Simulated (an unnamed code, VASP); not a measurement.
Two plane-wave programs on WSe3

Contents of INCAR:

```
  PREC = Accurate
  ENCUT = 520
  EDIFF = 1E-7
  ISMEAR = 0
  SIGMA = 0.1
  LREAL = F
  LASPH = T
  NELM = 100
  ALGO = Normal
  ISIF = 2
  LWAVE = F
  LCHARG = F
  GGA = PE
  NBANDS = 42
```

The input KPOINTS:

```
regular mesh
0
Gamma
  4 4 4
```

The input POSCAR:

```
WSe3
1.0
    6.9934615300      0.0000000000      0.0000000000
    0.0000000000      6.9934615300      0.0000000000
    0.0000000000      0.0000000000      5.1890160900
W Se
2 6
Direct
    0.5000000000      0.0000000000      0.9336000100
    0.0000000000      0.5000000000      0.0663999900
    0.2500000000      0.7500000000      0.0000000000
    0.7500000000      0.7500000000      0.0000000000
    0.7500000000      0.2500000000      0.0000000000
    0.2500000000      0.2500000000      0.0000000000
    0.5000000000      0.0000000000      0.4939999900
    0.0000000000      0.5000000000      0.5060000100
```

Input for the unnamed code:

```yaml
crystal:
  lattice:
    - [6.99346153, 0.0, 0.0]
    - [0.0, 6.99346153, 0.0]
    - [0.0, 0.0, 5.18901609]
  atoms:
    - { symbol: W, position: [0.5, 0.0, 0.93360001] }
    - { symbol: W, position: [0.0, 0.5, 0.06639999] }
    - { symbol: Se, position: [0.25, 0.75, 0.0] }
    - { symbol: Se, position: [0.75, 0.75, 0.0] }
    - { symbol: Se, position: [0.75, 0.25, 0.0] }
    - { symbol: Se, position: [0.25, 0.25, 0.0] }
    - { symbol: Se, position: [0.5, 0.0, 0.49399999] }
    - { symbol: Se, position: [0.0, 0.5, 0.50600001] }
basis:
  ecutwfc: 420
kpoints:
  mp_grid: { grid: [4, 4, 4] }
hamiltonian:
  xc: pbe
scf:
  occupations: { method: gaussian, width: 0.1 }
  lower_state_search: "off"
output:
  forces: true
  stress: true
  eigenvalues: true
```

Change from the starting cell: species swapped into the WO3 type (P4/nmm, No. 129).

Alike in both runs: task single point; functional PBE; k mesh 4 × 4 × 4; occupations gaussian, width 0.1 eV; no spin polarisation.

|  | VASP | unnamed code |
| --- | --- | --- |
| version | VASP 6.6.1 | unnamed code |
| potentials or method | VASP PAW PBE potentials, release 64 (W_sv, Se) | scalar-relativistic, plane waves, PAW |
| plane-wave cutoff (eV) | 520 | 420 |
| valence electrons in the cell | 64 | 124 |

The unnamed code gave:

| Quantity | Value |
| --- | --- |
| gap on the k mesh at the Fermi level (eV) | none |
| pressure (GPa) | -1.1 |
| traceless stress, the component that is largest in VASP (GPa) | 2.48 |
| rms of the force components (eV/Å) | 0.226 |

**Question.** Estimate VASP's values.

**Answer.** gap on the k mesh at the Fermi level (eV): none; pressure (GPa): -1.0; traceless stress, the component that is largest in VASP (GPa): 2.48; rms of the force components (eV/Å): 0.236.

Atom by atom the forces differ by 0.009 eV/Å (rms over components). A gap of «none» marks a metal or a gap that the smearing closes. VASP's potentials hold 64 valence electrons a cell and the unnamed code's 124, so a difference there can come from the potentials and not from the codes.

Spin-orbit coupling is off throughout.

How long it took:

|  | unnamed code | VASP |
| --- | --- | --- |
| wall time | 15 s | not given |
| run on | 1 thread | 1 core |
| processor | Arm Neoverse V2 | AMD EPYC 7R43 (Zen 3) |
| launch command | `dft run input.yaml --threads 1 --pin off --max-ram 2560MiB --backend cpu --events-out ev --progress --plain --runs-dir out` | `mpirun -np 1 vasp_std > vasp.out` |

Each run was timed once on a host shared with other jobs, which can slow it. A time includes anything else that the run computed. The unnamed code was a development build. These times show the scale of the cost.
